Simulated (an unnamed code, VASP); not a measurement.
## C: VASP beside the unnamed code

```xyz
4
Lattice="0.0000 2.1185 3.5984 1.9430 0.0000 3.5984 1.9430 2.1185 0.0000" Properties=species:S:1:pos:R:3 pbc="T T T"
C     1.9430    3.0145    3.5984
C     1.9430    1.2224    3.5984
C     1.9430    2.1185    5.6069
C     1.9430    2.1185    1.5900
```

Alike in both runs: task single point; functional PBEsol; k mesh 6 × 6 × 6; occupations gaussian, width 0.1 eV; no spin polarisation.

|  | VASP | unnamed code |
| --- | --- | --- |
| version | VASP 6.6.1 | unnamed code |
| potentials or method | VASP PAW PBE potentials, release 64 (C) | scalar-relativistic, plane waves, PAW |
| plane-wave cutoff (eV) | 520 | 420 |
| valence electrons in the cell | 16 | 16 |

|  | VASP | unnamed code | unnamed code less VASP |
| --- | --- | --- | --- |
| gap on the k mesh at the Fermi level (eV) | none | none | - |
| pressure (GPa) | -53.0 | -53.3 | -0.22 |
| traceless stress, the component that is largest in VASP (GPa) | 24.42 | 24.45 | +0.032 |
| rms of the force components (eV/Å) | 0.632 | 0.633 | +0.0008 |

VASP's potentials were made for PBE, not for PBEsol. Atom by atom the forces differ by 0.002 eV/Å (rms over components). A gap of «none» marks a metal or a gap that the smearing closes. Both programs put the cell under strong tension, so it lies far from rest at this level. With one functional, cell and mesh, what is left measures potentials, basis and numerics.

The k mesh is coarse, so the values compare programs but aren't converged. Noted on VASP's run: the cell as given lies far from equilibrium.

Time and hardware:

|  | VASP | unnamed code |
| --- | --- | --- |
| wall time | not given | 1.7 s |
| run on | 1 core | 1 thread |
| processor | Intel Xeon 6975P-C (Granite Rapids) | not recorded |
| launch command | `mpirun -np 1 vasp_std > vasp.out` | `dft run input.yaml --threads 1 --pin off --max-ram 1331MiB --backend cpu --events-out ev --progress --plain --runs-dir out` |

Each run was timed once on a shared host, so it is rough. A time includes anything else that the run computed. The unnamed code was a development build.
